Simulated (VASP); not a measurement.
**I: single point with PBE**

The system is I.

```
I
1.0
    -2.07741    2.07741    2.07741
     2.07741   -2.07741    2.07741
     2.07741    2.07741   -2.07741
I
1
Direct
  0.00000 0.00000 0.00000
```

* Program: VASP 6.6.1
* Task: single point
* Functional: PBE
* Potentials or basis: VASP PAW PBE potentials, release 64 (I)
* Cutoff: 520 eV
* k mesh: 14 × 14 × 14
* Occupations: fermi-dirac, width 0.03 eV
* Spin: no spin polarisation
* Dipole correction: no
* k mesh for the DOS: 21 × 21 × 21
* Occupations for the DOS: tetrahedron
* Further INCAR settings: ALGO = Normal; EDIFF = 1e-07; NBANDS = 10

The valence electrons inside the program's atomic spheres are I 4.16.

Levels at points of the mesh, in eV from the Fermi level:
| k point | band 2 | band 3 | band 4 | band 5 | band 6 | band 7 |
| --- | --- | --- | --- | --- | --- | --- |
| (0.00, 0.00, 0.00) | 0.81 | 0.81 | 0.81 | 6.92 | 9.76 | 9.76 |

It took 33 s on 1 thread of Intel Xeon 8481C, with other jobs on the host, peak memory 0.23 GiB.

Caveat: spin-orbit coupling is left out, which moves the levels of the heavy elements; an odd number of electrons without spin polarisation forces a metal; a magnetic or distorted state may lie lower.
